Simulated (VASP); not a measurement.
# CdC2 (I4/mmm) in VASP: further runs, part 2 of 2

VASP 6.6.1. Earlier steps stand in the parts before.

## Step 3: Single point, LDA

This run uses another cell than the first one, of 15.07 Å³/atom.

Input file INCAR:

```
ALGO = Normal ; EDIFF = 1E-6
ENCUT = 600 ; GGA_COMPAT = False
ISIF = 2 ; ISMEAR = 0
LASPH = True ; LCHARG = False
LREAL = False ; LWAVE = False
NBANDS = 21 ; NELM = 120
PREC = Accurate ; SIGMA = 0.02
```

Input file KPOINTS:

```
k-points
0
Gamma
  8 8 8
```

Input file POSCAR:

```
CdC2
1.0
   -2.0484867983      2.0484867983      2.6937737661
    2.0484867983     -2.0484867983      2.6937737661
    2.0484867983      2.0484867983     -2.6937737661
Cd C
1 2
Direct
    0.0000000000      0.0000000000      0.0000000000
    0.6148600850      0.6148600850      0.0000000000
    0.3851399150      0.3851399150      0.0000000000
```

Potentials or basis: VASP PAW LDA potentials, release 64 (Cd_sv_GW, C).

Run with:

```
cat potpaw_LDA.64/Cd_sv_GW/POTCAR potpaw_LDA.64/C/POTCAR > POTCAR
mpirun -np 1 vasp_std > vasp.out
```

OUTCAR:

```text
EDIFF = 1E-6
   ENCUT = 600
   ISIF = 2
   ISMEAR = 0
   LASPH = True
   LREAL = False
   NELM = 120
   PREC = Accurate

 ion  position               nearest neighbor table
   1  0.000  0.000  0.000-   2 2.07   3 2.07
   2  0.615  0.615  0.000-   3 1.24   1 2.07
   3  0.385  0.385  0.000-   2 1.24   1 2.07

  LATTYP: Found a body centered tetragonal cell.
 ALAT       =     4.0969735966
 C/A-ratio  =     1.3150066519

  Lattice vectors:

 A1 = (  -2.0484867983,   2.0484867983,   2.6937737661)
 A2 = (   2.0484867983,  -2.0484867983,   2.6937737661)
 A3 = (   2.0484867983,   2.0484867983,  -2.6937737661)

Analysis of symmetry for initial positions (statically):
=====================================================================
 Subroutine PRICEL returns:
 Original cell was already a primitive cell.

 Routine SETGRP: Setting up the symmetry group for a
 body centered tetragonal supercell.

 Subroutine GETGRP returns: Found 16 space group operations
 (whereof 16 operations were pure point group operations)
 out of a pool of 16 trial point group operations.

The static configuration has the point symmetry D_4h.

Analysis of symmetry for dynamics (positions and initial velocities):
=====================================================================
 Subroutine PRICEL returns:
 Original cell was already a primitive cell.

 Routine SETGRP: Setting up the symmetry group for a
 body centered tetragonal supercell.

 Subroutine GETGRP returns: Found 16 space group operations
 (whereof 16 operations were pure point group operations)
 out of a pool of 16 trial point group operations.

The dynamic configuration has the point symmetry D_4h.

 Subroutine INISYM returns: Found 16 space group operations
 (whereof 16 operations are pure point group operations),
 and found     1 'primitive' translations

----------------------------------------------------------------------------------------

                                     Primitive cell

  volume of cell :      45.2155

  direct lattice vectors                    reciprocal lattice vectors
    -2.048486798  2.048486798  2.693773766     0.000000000  0.244082608  0.185613212
     2.048486798 -2.048486798  2.693773766     0.244082608  0.000000000  0.185613212
     2.048486798  2.048486798 -2.693773766     0.244082608  0.244082608  0.000000000

  length of vectors
     3.955883394  3.955883394  3.955883394     0.306640806  0.306640806  0.345184934

  position of ions in fractional coordinates (direct lattice)
     0.000000000  0.000000000  0.000000000
     0.614860085  0.614860085  0.000000000
     0.385139915  0.385139915  0.000000000

  ion indices of the primitive-cell ions
   primitive index   ion index
                 1           1
                 2           2
                 3           3

----------------------------------------------------------------------------------------

 KPOINTS: k-points

Automatic generation of k-mesh.
 Grid dimensions read from file:
 generate k-points for:    8    8    8

 Generating k-lattice:

  Cartesian coordinates                     Fractional coordinates (reciprocal lattice)
     0.000000000  0.030510326  0.023201651     0.125000000  0.000000000  0.000000000
     0.030510326  0.000000000  0.023201651     0.000000000  0.125000000  0.000000000
     0.030510326  0.030510326  0.000000000     0.000000000  0.000000000  0.125000000

  Length of vectors
     0.038330101  0.038330101  0.043148117

  Shift w.r.t. Gamma in fractional coordinates (k-lattice)
     0.000000000  0.000000000  0.000000000

 Subroutine IBZKPT returns following result:
 ===========================================

 Found     59 irreducible k-points:

 Following reciprocal coordinates:
            Coordinates               Weight
  0.000000  0.000000  0.000000      1.000000
  0.125000  0.000000  0.000000      8.000000
  0.250000  0.000000  0.000000      8.000000
  0.375000  0.000000  0.000000      8.000000
  0.500000  0.000000  0.000000      4.000000
  0.125000  0.125000  0.000000      8.000000
[... 16 lines left out ...]
  0.250000  0.125000  0.125000     16.000000
  0.375000  0.125000  0.125000      8.000000
 [... further k-points ...]
   k-points           NKPTS =     59   k-points in BZ     NKDIM =     59   number of bands    NBANDS=     21
   number of dos      NEDOS =    301   number of ions     NIONS =      3
   total plane-waves  NPLWV =  32768
   dimension x,y,z NGX =    32 NGY =   32 NGZ =   32
   dimension x,y,z NGXF=    64 NGYF=   64 NGZF=   64
   ions per type =               1   2
   NGX,Y,Z   is equivalent  to a cutoff of  13.45, 13.45, 13.45 a.u.
   NGXF,Y,Z  is equivalent  to a cutoff of  26.90, 26.90, 26.90 a.u.
 SYSTEM =  unknown system
   PREC   = accura    normal or accurate (medium, high low for compatibility)
   ISTART =      0    job   : 0-new  1-cont  2-samecut
   ICHARG =      2    charge: 1-file 2-atom 10-const
   ISPIN  =      1    spin polarized calculation?
   LNONCOLLINEAR =      F non collinear calculations
   LSORBIT =      F    spin-orbit coupling
   LASPH  =      T    aspherical Exc in radial PAW
   ENCUT  =  600.0 eV  44.10 Ry    6.64 a.u.   7.90  7.90  7.90*2*pi/ulx,y,z
   NELM   =    120;   NELMIN=  2; NELMDL= -5     # of ELM steps
   EDIFF  = 0.1E-05   stopping-criterion for ELM
   LREAL  =      F    real-space projection
   EDIFFG = 0.1E-04   stopping-criterion for IOM
   NSW    =      0    number of steps for IOM
   IBRION =     -1    ionic relax: 0-MD 1-quasi-New 2-CG
   NFREE  =      0    steps in history (QN), initial steepest desc. (CG)
   ISIF   =      2    stress and relaxation
   ISYM   =      2    0-nonsym 1-usesym 2-fastsym
   POTIM  = 0.5000    time-step for ionic-motion
   TEBEG  =    0.0;   TEEND  =   0.0 temperature during run
   PSTRESS=    0.0 pullay stress
   NELECT =      28.0000    total number of electrons
   NUPDOWN=      -1.0000    fix difference up-down
   EMIN   =  10.00;   EMAX   =-10.00  energy-range for DOS
   EFERMI =   0.00;   METHOD = LEGACY
   ISMEAR =     0;   SIGMA  =   0.02  broadening in eV -4-tet -1-fermi 0-gaus
   EFERMI_NEDOS =   21; number of points for ismear=-14 and -15
   IALGO  =     38    algorithm
   IMIX   =      4    mixing-type and parameters
     AMIX     =   0.40;   BMIX     =  1.00
     AMIX_MAG =   1.60;   BMIX_MAG =  1.00
  volume/ion in A,a.u.               =      15.07       101.71
  Fermi-wavevector in a.u.,A,eV,Ry     =   1.395399  2.636921 26.492420  1.947138
  Thomas-Fermi vector in A             =   2.518854
   LORBIT       =      0    0 simple, 1 ext, 2 COOP (PROOUT), +10 PAW based schemes
   GGA     = CA    functional components
   LHFCALC =     F    Hartree Fock is set to
   AEXX    =    0.0000 exact exchange contribution
   IVDW    =     0    specifies the selected vdW correction
   LEPSILON=     F    determine dielectric tensor
   LRPA    =     F    only Hartree local field effects (RPA)
 non-spin polarized calculation
 Gauss-broadening in eV      SIGMA  =   0.02
  energy-cutoff  :      600.00
  volume of cell :       45.22
 maximum number of plane-waves:      1538
   NGX = 15   NGY = 15   NGZ = 15

 number of electron      28.0000000 magnetization

 Free energy of the ion-electron system (eV)
  ---------------------------------------------------
  ext. energy  EPLUGINS =         0.00000000
  ---------------------------------------------------
  free energy    TOTEN  =       -18.28349516 eV

  energy without entropy =      -18.28349516  energy(sigma->0) =      -18.28349516

 E-fermi :   2.4998     XC(G=0): -10.5844

 val. band max:        2.3873560868   @ k =  -0.2500   0.2500   0.2500
 cond. band min:       5.6368444111   @ k =   0.5000   0.0000   0.0000
 fundamental gap:      3.2494883243
 Fermi energy:         2.4998143635

 k-point     1 :       0.0000    0.0000    0.0000
  band No.  band energies     occupation
      1     -98.1800      2.00000
      2     -59.5752      2.00000
      3     -59.5752      2.00000
      4     -59.5408      2.00000
      5     -10.9621      2.00000
      6      -5.7632      2.00000
[... 13 lines left out ...]
     20      13.4974      0.00000
     21      14.1480      0.00000
[... 529 lines left out ...]
 k-point    24 :       0.3750    0.1250    0.1250
  band No.  band energies     occupation
      1     -98.1800      2.00000
      2     -59.5758      2.00000
      3     -59.5757      2.00000
      4     -59.5414      2.00000
      5     -10.3771      2.00000
      6      -6.3699      2.00000
[... 13 lines left out ...]
     20      15.6536      0.00000
     21      17.0122      0.00000

 [... further k-points ...]

------------------------ aborting loop because EDIFF is reached ----------------------------------------

  FORCE on cell =-STRESS in cart. coord.  units (eV):
  Direction    XX          YY          ZZ          XY          YZ          ZX
  --------------------------------------------------------------------------------------
  -------------------------------------------------------------------------------------
  Total       -0.1075265     -0.1075265      0.1263952      0.0000000     -0.0000000      0.0000000
  in kB       -3.8101190     -3.8101190      4.4787184      0.0000000     -0.0000000      0.0000000
  external PRESSURE =      -1.0471732 kB  Pullay stress =       0.0000000 kB

 VOLUME and BASIS-vectors are now :
 -----------------------------------------------------------------------------
  energy-cutoff  :      600.00
  volume of cell :       45.22
      direct lattice vectors                 reciprocal lattice vectors
    -2.048486798  2.048486798  2.693773766     0.000000000  0.244082608  0.185613212
     2.048486798 -2.048486798  2.693773766     0.244082608  0.000000000  0.185613212
     2.048486798  2.048486798 -2.693773766     0.244082608  0.244082608  0.000000000

 POSITION                                       TOTAL-FORCE (eV/Angst)
 -----------------------------------------------------------------------------------
      0.00000      0.00000      0.00000         0.000000      0.000000      0.000000
      0.00000      0.00000      3.31259         0.000000      0.000000      0.055412
      0.00000      0.00000      2.07496        -0.000000     -0.000000     -0.055412
 -----------------------------------------------------------------------------------
    total drift:                                0.000000      0.000000      0.000000

  FREE ENERGIE OF THE ION-ELECTRON SYSTEM (eV)
  ---------------------------------------------------
  free  energy   TOTEN  =       -18.2834951636 eV

  energy  without entropy=      -18.2834951636  energy(sigma->0) =      -18.28349516
```

OSZICAR:

```text
N       E                     dE             d eps       ncg     rms          rms(c)
DAV:   1     0.467004662469E+03    0.46700E+03   -0.16814E+04  2509   0.187E+03
DAV:   2     0.266814802360E+02   -0.44032E+03   -0.40071E+03  2488   0.617E+02
DAV:   3    -0.197575627730E+02   -0.46439E+02   -0.45512E+02  3796   0.222E+02
DAV:   4    -0.218715506263E+02   -0.21140E+01   -0.21113E+01  3012   0.493E+01
DAV:   5    -0.219628334937E+02   -0.91283E-01   -0.91271E-01  3790   0.106E+01    0.241E+01
DAV:   6    -0.184263888713E+02    0.35364E+01   -0.49711E+00  3662   0.572E+01    0.199E+01
DAV:   7    -0.183067578700E+02    0.11963E+00   -0.28283E+00  3199   0.135E+01    0.110E+01
DAV:   8    -0.182974310104E+02    0.93269E-02   -0.25824E-01  3533   0.753E+00    0.134E+00
DAV:   9    -0.182833420450E+02    0.14089E-01   -0.48003E-02  3750   0.399E+00    0.273E-01
DAV:  10    -0.182835398488E+02   -0.19780E-03   -0.34564E-03  2842   0.552E-01    0.189E-01
DAV:  11    -0.182836406853E+02   -0.10084E-03   -0.11230E-03  3533   0.437E-01    0.905E-02
DAV:  12    -0.182834930896E+02    0.14760E-03   -0.54697E-04  3415   0.250E-01    0.218E-02
DAV:  13    -0.182834956534E+02   -0.25639E-05   -0.33162E-05  2879   0.469E-02    0.100E-02
DAV:  14    -0.182834951636E+02    0.48986E-06   -0.30664E-06  3111   0.178E-02
   1 F= -.18283495E+02 E0= -.18283495E+02  d E =-.163714E-17
```

stdout:

```text
POSCAR found type information on POSCAR CdC
 POSCAR found :  2 types and       3 ions
 scaLAPACK will be used
 LDA part: xc-table for (Slater(with rela. corr.)+CA(PZ))
 , standard interpolation
 POSCAR, INCAR and KPOINTS ok, starting setup
 FFT: planning ... GRIDC
 FFT: planning ... GRID_SOFT
 FFT: planning ... GRID
 WAVECAR not read
 entering main loop
```

It took 26 s on 1 thread of Intel Xeon 6975P-C (Granite Rapids), shared host; peak memory 0.21 GiB.

What came out:

```
Free energy            : -18.2835 eV
Pressure               : -0.1 GPa
Largest force          : 0.055 eV/Å
Band gap on the k mesh : 3.25 eV (least direct gap 3.83 eV)
```

Forces on the atoms (eV/Å):
```
Cd   0.000  0.000  0.000
C    0.000  0.000  0.055
C    0.000  0.000 -0.055
```

Stress tensor (GPa, compression positive):
```
-0.38  0.00  0.00
 0.00 -0.38  0.00
 0.00  0.00  0.45
```

Levels at points of the mesh, in eV from the valence-band top:
```
           k point  band 10  band 11  band 12  band 13  band 14  band 15  band 16  band 17  band 18  band 19
(0.00, 0.00, 0.00)    -7.04    -4.04    -3.49    -1.21    -1.21     4.96     4.96     7.13     9.56     9.56
(0.50, 0.00, 0.00)    -6.95    -4.81    -2.65    -1.13    -0.72     3.25     4.13     6.11     7.59    10.04
(0.50, 0.50, 0.00)    -6.87    -4.59    -4.04    -2.60    -1.60     3.66     6.71     7.43     7.67     7.85
(0.50, 0.50, 0.50)    -6.94    -5.96    -2.78    -2.78    -1.60     4.23     7.06     7.21     7.21     9.89
```

A k mesh can miss the band edges.

## Step 4: Relaxation of cell and atoms, LDA

This run uses another cell than the first one, of 12.52 Å³/atom.

Input file INCAR:

```
PREC = Accurate
ENCUT = 600
EDIFF = 1E-7
ISMEAR = 0
SIGMA = 0.1
LREAL = False
LASPH = True
NELM = 120
ALGO = Normal
ISIF = 3
LWAVE = False
LCHARG = False
IBRION = 2
NSW = 100
EDIFFG = -0.05
GGA_COMPAT = False
NELMIN = 4
```

Input file KPOINTS:

```
Automatic mesh
0
Gamma
  8 8 8
```

Input file POSCAR:

```
CdC2
1.0
   -1.7833289526      1.7833289526      2.9521903650
    1.7833289526     -1.7833289526      2.9521903650
    1.7833289526      1.7833289526     -2.9521903650
Cd C
1 2
Direct
    0.0000000000      0.0000000000      0.0000000000
    0.5978927200      0.5978927200      0.0000000000
    0.4021072800      0.4021072800      0.0000000000
```

Run with:

```
cat potpaw_LDA.64/Cd_sv_GW/POTCAR potpaw_LDA.64/C/POTCAR > POTCAR
mpirun -np 1 vasp_std > vasp.out
```

Run time: 8.6 min. Hardware: 1 thread of AMD EPYC 7R13 (Zen 3), shared host; peak memory 0.19 GiB.

The run converged. Its results:

| Property | Result |
| --- | --- |
| Free energy | -18.2224 eV |
| Relaxed volume | 14.49 Å³/atom |
| Relaxed cell | a = 3.920 Å, b = 3.920 Å, c = 3.920 Å, α = 118.55°, β = 118.55°, γ = 92.53° |
| Space group after relaxing (to 0.1 Å) | I4/mmm (No. 139) |
| Pressure after relaxing | 0.0 GPa |
| Largest force after relaxing | 0.010 eV/Å |
| Band gap on the k mesh | 3.20 eV (least direct gap 3.79 eV) |

Forces in eV/Å, atoms in the order of the input:
```
Cd   0.000  0.000  0.000
C    0.000  0.000  0.010
C    0.000  0.000 -0.010
```

Stress tensor (GPa, compression positive):
```
 0.01  0.00  0.00
 0.00  0.01  0.00
 0.00  0.00 -0.08
```

Final structure:
```
Cd C
1.0
    -2.00269    2.00269    2.70975
     2.00269   -2.00269    2.70975
     2.00269    2.00269   -2.70975
Cd C
1 2
Direct
  0.00000 0.00000 0.00000
  0.61442 0.61442 0.00000
  0.38558 0.38558 0.00000
```

Levels at points of the mesh, in eV from the valence-band top:
```tsv
k point	band 12	band 13	band 14	band 15	band 16	band 17
(0.00, 0.00, 0.00)	-3.52	-1.40	-1.40	4.75	4.75	7.05
(0.50, 0.00, 0.00)	-2.85	-1.25	-0.84	3.20	4.06	6.06
(0.50, 0.50, 0.00)	-4.37	-2.72	-1.90	3.37	6.50	7.27
(0.50, 0.50, 0.50)	-3.00	-3.00	-1.61	3.92	7.05	7.07
```

Caveat: the volume moved by over 15 % at a fixed basis, so the end points are rough. A k mesh can miss the band edges.

## Step 5: Overview

| task | cell | smearing | gap on the mesh (eV) | pressure (GPa) | largest force (eV/Å) |
| --- | --- | --- | --- | --- | --- |
| single point | a = 3.951 Å, angles 117.7, 117.7, 94.0°, 3 atoms, atomic positions A | gaussian 0.1 eV | 3.24 | 0.0 | 0.05 |
| single point | a = 3.956 Å, angles 117.6, 117.6, 94.2°, 3 atoms, atomic positions A | gaussian 0.02 eV | 3.25 | -0.1 | 0.06 |
| relaxation of cell and atoms | relaxed from a = 3.883 Å, angles 125.3, 125.3, 81.0°, 3 atoms, atomic positions B | gaussian 0.1 eV | 3.20 | 0.0 | 0.01 |

Alike in all rows: level LDA; potentials or basis VASP PAW LDA potentials, release 64 (Cd_sv_GW, C); no spin polarisation; k mesh 8 × 8 × 8; cutoff (eV) 600.

Caveats: the volume moved by over 15 % at a fixed basis, so the end points are rough (at least some runs).

Absolute energies hang on the potentials; compare differences alone.
